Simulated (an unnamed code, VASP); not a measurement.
Two plane-wave programs on GaN

INCAR

```
SYSTEM = GaN
PREC     = Accurate       ! precision mode
ENCUT    = 600            ! plane-wave cutoff, eV
EDIFF    = 1E-7           ! SCF threshold, eV
ISMEAR   = 0              ! smearing method
SIGMA    = 0.1            ! smearing width, eV
LREAL    = .FALSE.        ! projectors in reciprocal space
LASPH    = .TRUE.         ! aspherical terms in the spheres
NELM     = 120            ! most SCF steps
ALGO     = Normal         ! electronic algorithm
ISIF     = 3              ! what is computed and relaxed
LWAVE    = .FALSE.        ! write WAVECAR
LCHARG   = .FALSE.        ! write CHGCAR
GGA      = PE             ! functional
IBRION   = 2              ! ionic algorithm
NSW      = 80             ! ionic steps
EDIFFG   = -0.05          ! ionic threshold
GGA_COMPAT= .FALSE.      
NELMIN   = 4
```

The input KPOINTS:

```
regular mesh
0
G
  6 6 6
  0 0 0
```

POSCAR

```
GaN
1.0
    0.0000000000      2.5613520448      2.5613520448
    2.5613520448      0.0000000000      2.5613520448
    2.5613520448      2.5613520448      0.0000000000
Ga N
1 1
Direct
    0.7500000000      0.7500000000      0.7500000000
    0.0000000000      0.0000000000      0.0000000000
```

Input for the unnamed code:

```yaml
crystal:
  lattice:
    - [0.0, 2.5613520448, 2.5613520448]
    - [2.5613520448, 0.0, 2.5613520448]
    - [2.5613520448, 2.5613520448, 0.0]
  atoms:
    - { symbol: Ga, position: [0.75, 0.75, 0.75] }
    - { symbol: "N", position: [0.0, 0.0, 0.0] }
basis:
  ecutwfc: 420
kpoints:
  mp_grid: { grid: [6, 6, 6] }
hamiltonian:
  xc: pbe
scf:
  occupations: { method: gaussian, width: 0.1 }
output:
  forces: true
  stress: true
  eigenvalues: true
relax:
  adjacent_minimum: "off"
  f_tol: 0.05
  max_steps: 60
  cell: { stress_tol: 0.5 }
```

Alike in both runs: task relaxation of cell and atoms; functional PBE; k mesh 6 × 6 × 6; occupations gaussian, width 0.1 eV; no spin polarisation.

|  | VASP | unnamed code |
| --- | --- | --- |
| version | VASP 6.6.1 | unnamed code |
| potentials or method | VASP PAW PBE potentials, release 64 (Ga_d, N), cutoff 600 eV | scalar-relativistic, plane waves, PAW |
| valence electrons in the cell | 18 | 18 |

|  | VASP | unnamed code | unnamed code less VASP |
| --- | --- | --- | --- |
| gap on the k mesh at the Fermi level, each at its own relaxed structure (eV) | 1.55 | 1.53 | -0.019 |
| relaxed volume (Å³/atom) | 11.76 | 11.78 | +0.020 |
| relaxed cell length with the largest relative difference (Å) | 3.216 | 3.218 | +0.0019 |

Noted on VASP's run: the volume moved by over 15 %.

Run times:

- unnamed code: 4.8 s of wall time on 1 thread of an Arm Neoverse V2, started by `dft run input.yaml --threads 1 --pin off --max-ram 2560MiB --backend cpu --events-out ev --progress --plain --runs-dir out`.

Each time is that of a single run on a host shared with other jobs, which can slow it. The unnamed code's time covers its whole relaxation, of 6 steps. The unnamed code was a development build.
